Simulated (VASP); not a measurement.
**BAs: single point with PBEsol+D4**

System: BAs, a slab with vacuum.

```xyz
2
Lattice="3.3565 0.0000 0.0000 -1.6783 2.9068 0.0000 0.0000 0.0000 21.6800" Properties=species:S:1:pos:R:3 pbc="T T T"
B     0.0000    1.9379   14.3242
As    0.0000    0.0000   14.2759
```

| Quantity | Value |
| --- | --- |
| Program | VASP 6.6.1 |
| Task | single point |
| Functional | PBEsol |
| Dispersion | D4 |
| Potentials or basis | VASP PAW PBE potentials, release 64 (B, As) |
| Cutoff | 420 eV |
| k mesh | 12 × 12 × 1 |
| Occupations | gaussian, width 0.04 eV |
| Spin | no spin polarisation |

* Largest force: 0.063 eV/Å
* Band gap on the k mesh: 0.74 eV
* Dispersion energy per atom: -0.075 eV

Forces in eV/Å, atoms in the order of the input:
```
B    0.000  0.000 -0.063
As   0.000  0.000  0.063
```

Levels at points of the mesh, in eV from the valence-band top:
| k point | band 2 | band 3 | band 4 | band 5 | band 6 | band 7 |
| --- | --- | --- | --- | --- | --- | --- |
| (0.00, 0.00, 0.00) | -4.04 | -1.48 | -1.48 | 3.69 | 4.12 | 4.76 |
| (0.50, 0.00, 0.00) | -8.29 | -3.61 | -1.07 | 1.42 | 2.56 | 7.59 |

Run time: 66 s on 1 thread of AMD EPYC 7R43 64-Core Processor (Zen 3) (shared host), peak memory 0.22 GiB.

Caveat: the PAW data sets were made with another functional, which shifts forces and pressure a little.
